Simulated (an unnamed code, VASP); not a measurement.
One calculation of ZnS, two programs

```
Zn S
1.0
     3.80874    0.00000    0.00000
    -1.90437    3.29846    0.00000
     0.00000    0.00000   12.46647
Zn S
4 4
Direct
  0.00000 0.00000 0.98808
  0.00000 0.00000 0.48808
  0.33333 0.66667 0.26210
  0.66667 0.33333 0.76210
  0.00000 0.00000 0.18430
  0.00000 0.00000 0.68430
  0.33333 0.66667 0.44051
  0.66667 0.33333 0.94051
```

Change from the starting cell: mode 12 (196.1 1/cm) frozen in, largest displacement +0.150 Å.

Alike in both runs: task single point; functional r2SCAN; k mesh 6 × 6 × 2; occupations gaussian, width 0.05 eV; no spin polarisation.

|  | VASP | unnamed code |
| --- | --- | --- |
| version | VASP 6.6.1 | unnamed code |
| potentials or method | VASP PAW PBE potentials, release 64 (Zn, S) | scalar-relativistic, plane waves, PAW |
| plane-wave cutoff (eV) | 520 | 500 |
| valence electrons in the cell | 72 | 72 |

```tsv
	VASP	unnamed code	unnamed code less VASP
gap on the k mesh at the Fermi level (eV)	2.40	2.40	-0.002
least direct gap on the mesh (eV)	2.40	2.40	-0.002
pressure (GPa)	0.5	0.5	-0.05
traceless stress, the component that is largest in VASP (GPa)	0.13	0.07	-0.060
rms of the force components (eV/Å)	0.589	0.586	-0.0025
```

VASP's potentials were made for PBE, not for r2SCAN. Atom by atom the forces differ by 0.005 eV/Å (rms over components). The functional is the same, so the differences come from potentials, cutoffs and numerics.

Time and hardware:

- unnamed code: 9.3 s of wall time on 2 threads of an Intel Xeon Platinum 8259CL (Skylake/Cascade Lake), started by `dft run input.yaml --threads 2 --pin off --max-ram 5120MiB --backend cpu --events-out ev --progress --plain --runs-dir out`.

Each time is that of a single run on a shared host, so it is rough. A run may also have computed things that aren't shown. The unnamed code was a development build. These times show the scale of the cost.
